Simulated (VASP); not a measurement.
# Si2Ni (fluorite type) (Fm-3m) in VASP: single point with PBE

Aim: the single point of Si2Ni (fluorite type) with PBE.

All numbers are computed with VASP 6.6.1; they aren't measurements. Logs are shortened: lines on timing, memory, paths and dates and some standing lists are left out, and cuts for length are marked.

## (1) The cell of the first run

The structure is cubic, space group Fm-3m (No. 225). The conventional cell has a = 4.642 Å, b = 4.642 Å, c = 4.642 Å, α = 90.00°, β = 90.00°, γ = 90.00°. Ni (site symmetry m-3m) has 8 Si at 2.01 Å within 2.7 Å. Si (site symmetry -43m) has 4 Ni at 2.01 Å and 6 Si at 2.32 Å within 2.7 Å.

## (2) Single point, PBE (8.34 Å³/atom)

Contents of POSCAR:

```
Si2Ni
1.0
    0.0000000000      2.3211432314      2.3211432314
    2.3211432314      0.0000000000      2.3211432314
    2.3211432314      2.3211432314      0.0000000000
Ni Si
1 2
Direct
    0.0000000000      0.0000000000      0.0000000000
    0.2500000000      0.2500000000      0.2500000000
    0.7500000000      0.7500000000      0.7500000000
```

Contents of INCAR.step1:

```
SYSTEM = Si2Ni
  PREC = Accurate
  ENCUT = 520
  EDIFF = 1E-6
  ISMEAR = -1
  SIGMA = 0.05
  LREAL = .False.
  LASPH = .True.
  NELM = 120
  ALGO = Normal
  ISIF = 2
  LWAVE = .False.
  LCHARG = .True.
  LMAXMIX = 4
  GGA = PE
  NBANDS = 16
  GGA_COMPAT = .False.
  NEDOS = 2001
  LORBIT = 11
```

Contents of KPOINTS.step1:

```
Automatic mesh
0
Gamma
  10 10 10
  0 0 0
```

Contents of INCAR.step2:

```
SYSTEM = Si2Ni
  PREC = Accurate
  ENCUT = 520
  EDIFF = 1E-6
  ISMEAR = -5
  SIGMA = 0.05
  LREAL = .False.
  LASPH = .True.
  NELM = 120
  ALGO = Normal
  ISIF = 2
  LWAVE = .False.
  LCHARG = .False.
  LMAXMIX = 4
  GGA = PE
  LORBIT = 11
  NBANDS = 16
  NEDOS = 1001
  ICHARG = 11
  GGA_COMPAT = .False.
```

Contents of KPOINTS.step2:

```
Automatic mesh
0
Gamma
  15 15 15
  0 0 0
```

Potentials or basis: VASP PAW PBE potentials, release 64 (Ni, Si).

Started as:

```bash
cat potpaw_PBE.64/Ni/POTCAR potpaw_PBE.64/Si/POTCAR > POTCAR
cp INCAR.step1 INCAR
cp KPOINTS.step1 KPOINTS
mpirun -np 1 vasp_std > vasp.out
cp INCAR.step2 INCAR
cp KPOINTS.step2 KPOINTS
mpirun -np 1 vasp_std > vasp.out
```

OUTCAR:

```text
SYSTEM = Si2Ni
   PREC = Accurate
   ENCUT = 520
   EDIFF = 1E-6
   ISMEAR = -5
   LREAL = .False.
   LASPH = .True.
   NELM = 120
   ISIF = 2
   GGA = PE
   LORBIT = 11
   ICHARG = 11

 ion  position               nearest neighbor table
   1  0.000  0.000  0.000-   3 2.01   3 2.01   3 2.01   2 2.01   3 2.01   2 2.01   2 2.01   2 2.01

   2  0.250  0.250  0.250-   1 2.01   1 2.01   1 2.01   1 2.01   3 2.32   3 2.32   3 2.32   3 2.32
                             3 2.32   3 2.32
   3  0.750  0.750  0.750-   1 2.01   1 2.01   1 2.01   1 2.01   2 2.32   2 2.32   2 2.32   2 2.32
                             2 2.32   2 2.32

  LATTYP: Found a face centered cubic cell.
 ALAT       =     4.6422864628

  Lattice vectors:

 A1 = (   0.0000000000,   2.3211432314,   2.3211432314)
 A2 = (   2.3211432314,   0.0000000000,   2.3211432314)
 A3 = (   2.3211432314,   2.3211432314,   0.0000000000)

Analysis of symmetry for initial positions (statically):
=====================================================================
 Subroutine PRICEL returns:
 Original cell was already a primitive cell.

 Routine SETGRP: Setting up the symmetry group for a
 face centered cubic supercell.

 Subroutine GETGRP returns: Found 48 space group operations
 (whereof 48 operations were pure point group operations)
 out of a pool of 48 trial point group operations.

The static configuration has the point symmetry O_h .

Analysis of symmetry for dynamics (positions and initial velocities):
=====================================================================
 Subroutine PRICEL returns:
 Original cell was already a primitive cell.

 Routine SETGRP: Setting up the symmetry group for a
 face centered cubic supercell.

 Subroutine GETGRP returns: Found 48 space group operations
 (whereof 48 operations were pure point group operations)
 out of a pool of 48 trial point group operations.

The dynamic configuration has the point symmetry O_h .

 Subroutine INISYM returns: Found 48 space group operations
 (whereof 48 operations are pure point group operations),
 and found     1 'primitive' translations

----------------------------------------------------------------------------------------

                                     Primitive cell

  volume of cell :      25.0113

  direct lattice vectors                    reciprocal lattice vectors
     0.000000000  2.321143231  2.321143231    -0.215411093  0.215411093  0.215411093
[... 99 lines left out ...]
   TEBEG  =    0.0;   TEEND  =   0.0 temperature during run
   PSTRESS=    0.0 pullay stress
   NELECT =      18.0000    total number of electrons
   NUPDOWN=      -1.0000    fix difference up-down
   EMIN   =  10.00;   EMAX   =-10.00  energy-range for DOS
   EFERMI =   0.00;   METHOD = LEGACY
   ISMEAR =    -5;   SIGMA  =   0.05  broadening in eV -4-tet -1-fermi 0-gaus
   EFERMI_NEDOS =   21; number of points for ismear=-14 and -15
   IALGO  =     38    algorithm
   IMIX   =      4    mixing-type and parameters
     AMIX     =   0.40;   BMIX     =  1.00
     AMIX_MAG =   1.60;   BMIX_MAG =  1.00
  volume/ion in A,a.u.               =       8.34        56.26
  Fermi-wavevector in a.u.,A,eV,Ry     =   1.467080  2.772379 29.284133  2.152323
  Thomas-Fermi vector in A             =   2.582740
   LORBIT       =     11    0 simple, 1 ext, 2 COOP (PROOUT), +10 PAW based schemes
   GGA     = PE    functional components
   LHFCALC =     F    Hartree Fock is set to
   AEXX    =    0.0000 exact exchange contribution
   IVDW    =     0    specifies the selected vdW correction
   LEPSILON=     F    determine dielectric tensor
   LRPA    =     F    only Hartree local field effects (RPA)
 non-spin polarized calculation
 Fermi weights with tetrahedron method with Bloechl corrections
  energy-cutoff  :      520.00
  volume of cell :       25.01
 maximum number of plane-waves:       688

 number of electron      18.0000002 magnetization

 Free energy of the ion-electron system (eV)
  ---------------------------------------------------
  ext. energy  EPLUGINS =         0.00000000
  ---------------------------------------------------
  free energy    TOTEN  =       -11.00841462 eV

  energy without entropy =      -11.00841462  energy(sigma->0) =      -11.00841462

 E-fermi :  19.1957     XC(G=0): -13.8459

 val. band max:       19.4821491145   @ k =   0.0667   0.0000   0.0000
 cond. band min:      19.1512381472   @ k =  -0.4667   0.3333   0.0000
 fundamental gap:     -0.3309109673
 Fermi energy:        19.1957052093

 k-point     1 :       0.0000    0.0000    0.0000
  band No.  band energies     occupation
      1      -0.1904      2.00000
      2       9.7321      2.00000
      3       9.7321      2.00000
      4       9.7321      2.00000
      5      11.8001      2.00000
      6      11.8001      2.00000
[... 433 lines left out ...]
      3       9.9184      2.00000
      4       9.9305      2.00000
      5      11.2542      2.00000
      6      11.9949      2.00000
[... 8 lines left out ...]
     15      25.6548      0.00000
     16      26.5018      0.00000

 [... further k-points ...]

------------------------ aborting loop because EDIFF is reached ----------------------------------------

  FORCE on cell =-STRESS in cart. coord.  units (eV):
  Direction    XX          YY          ZZ          XY          YZ          ZX
  --------------------------------------------------------------------------------------
  -------------------------------------------------------------------------------------
  Total       31.6899343     31.6899343     31.6899343      0.0000000     -0.0000000      0.0000000
  in kB     2030.0003088   2030.0003088   2030.0003088      0.0000000     -0.0000000      0.0000000
  external PRESSURE =    2030.0003088 kB  Pullay stress =       0.0000000 kB

 VOLUME and BASIS-vectors are now :
 -----------------------------------------------------------------------------
  energy-cutoff  :      520.00
  volume of cell :       25.01
      direct lattice vectors                 reciprocal lattice vectors
     0.000000000  2.321143231  2.321143231    -0.215411093  0.215411093  0.215411093
     2.321143231  0.000000000  2.321143231     0.215411093 -0.215411093  0.215411093
     2.321143231  2.321143231  0.000000000     0.215411093  0.215411093 -0.215411093

 POSITION                                       TOTAL-FORCE (eV/Angst)
 -----------------------------------------------------------------------------------
      0.00000      0.00000      0.00000         0.000000     -0.000000      0.000000
      1.16057      1.16057      1.16057        -0.000000     -0.000000     -0.000000
      3.48171      3.48171      3.48171         0.000000      0.000000      0.000000
 -----------------------------------------------------------------------------------
    total drift:                               -0.000000      0.000000      0.000000

  FREE ENERGIE OF THE ION-ELECTRON SYSTEM (eV)
  ---------------------------------------------------
  free  energy   TOTEN  =       -11.0084146151 eV

  energy  without entropy=      -11.0084146151  energy(sigma->0) =      -11.00841462

 total charge

# of ion       s       p       d       tot
------------------------------------------
    1        0.878   1.691   8.888  11.457
    2        0.751   1.253   0.000   2.003
    3        0.751   1.253   0.000   2.003
--------------------------------------------------
tot          2.379   4.197   8.888  15.464
```

OSZICAR.step1:

```text
N       E                     dE             d eps       ncg     rms          rms(c)
DAV:   1     0.786526245074E+02    0.78653E+02   -0.81649E+03  1544   0.130E+03
DAV:   2    -0.989487126062E+01   -0.88547E+02   -0.81644E+02  1648   0.249E+02
DAV:   3    -0.135784656005E+02   -0.36836E+01   -0.36527E+01  1976   0.532E+01
DAV:   4    -0.136229710851E+02   -0.44505E-01   -0.44494E-01  1784   0.566E+00
DAV:   5    -0.136238737442E+02   -0.90266E-03   -0.90265E-03  1928   0.813E-01    0.249E+01
DAV:   6    -0.139868971126E+02   -0.36302E+00   -0.24495E+01  1712   0.129E+02    0.160E+01
DAV:   7    -0.111985905365E+02    0.27883E+01   -0.84339E+00  1904   0.876E+01    0.725E+00
DAV:   8    -0.110548638465E+02    0.14373E+00   -0.36050E-01  1664   0.443E+00    0.243E+00
DAV:   9    -0.110110210070E+02    0.43843E-01   -0.74049E-02  1912   0.771E+00    0.378E-01
DAV:  10    -0.110116058618E+02   -0.58485E-03   -0.71788E-03  1816   0.816E-01    0.990E-02
DAV:  11    -0.110115879624E+02    0.17899E-04   -0.11640E-04  2384   0.137E-01    0.676E-02
DAV:  12    -0.110115760673E+02    0.11895E-04   -0.23884E-05  1760   0.735E-02    0.253E-02
DAV:  13    -0.110115779772E+02   -0.19098E-05   -0.20469E-06  1392   0.296E-02    0.687E-03
DAV:  14    -0.110115779708E+02    0.63878E-08   -0.25768E-07   952   0.514E-03
   1 F= -.11011578E+02 E0= -.11008272E+02  d E =-.661096E-02
```

Wall time 30 s (1 thread of Intel Xeon 8481C, shared host); peak memory 0.17 GiB.

Results:

* Valence electrons inside the program's atomic spheres: Ni 11.46; Si 2.00

Spin polarisation is off, so any magnetic state and its effect on volume and gap are missing.
